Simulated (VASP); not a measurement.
Input of a VASP 6.6.1 run:

File INCAR:

```
ALGO = Normal ; DIPOL = 0.5 0.5 0.324
EDIFF = 1E-6 ; ENCUT = 520
GGA = PE ; GGA_COMPAT = F
IDIPOL = 3 ; ISIF = 2
ISMEAR = 0 ; LASPH = T
LCHARG = T ; LDIPOL = T
LELF = T ; LREAL = F
LVACPOTAV = T ; LVHAR = T
LWAVE = F ; NBANDS = 18
NELM = 120 ; NELMDL = -8
PREC = Accurate ; SIGMA = 0.1
```

The input KPOINTS:

```
k-points
0
Gamma
  4 5 1
```

POSCAR

```
Mg8H
1.0
    6.4201385733      0.0000000000      0.0000000000
    0.0000000000      5.1379129567      0.0000000000
    0.0000000000      0.0000000000     19.1644777330
Mg H
8 1
Direct
    0.0000000000      0.7500000000      0.2087194890
    0.5000000000      0.7500000000      0.2087194890
    0.2500000000      0.2500000000      0.2570728643
    0.7500000000      0.2500000000      0.2570728643
    0.2500000000      0.7500000000      0.3587181927
    0.7500000000      0.7500000000      0.3587181927
    0.0000000000      0.2500000000      0.3999314690
    0.5000000000      0.2500000000      0.3999314690
    0.1875000000      0.2500000000      0.4669052436
```

Potentials or basis: VASP PAW PBE potentials, release 64 (Mg, H).

Run with:

```sh
$ cat potpaw_PBE.64/Mg/POTCAR potpaw_PBE.64/H/POTCAR > POTCAR
$ mpirun -np 1 vasp_std > vasp.out
```

Q: What does it give for the largest force?

A: 0.761 eV/Å.

Q: What does it give for the band gap on the k mesh?

A: Zero (an odd number of electrons rules out a gap without spin polarisation).

Forces in eV/Å, atoms in the order of the input:
```
Mg   0.028  0.000  0.208
Mg  -0.024  0.000  0.231
Mg   0.021  0.000 -0.138
Mg   0.022  0.000 -0.133
Mg   0.025  0.000 -0.207
Mg  -0.047  0.000  0.056
Mg  -0.460  0.000 -0.242
Mg  -0.326  0.000  0.201
H    0.761  0.000  0.024
```

Cost: the PBE single point behind this (9 atoms in its input) needed 3.4 min on one MPI rank of Intel Xeon 8481C. The host was shared with other jobs.
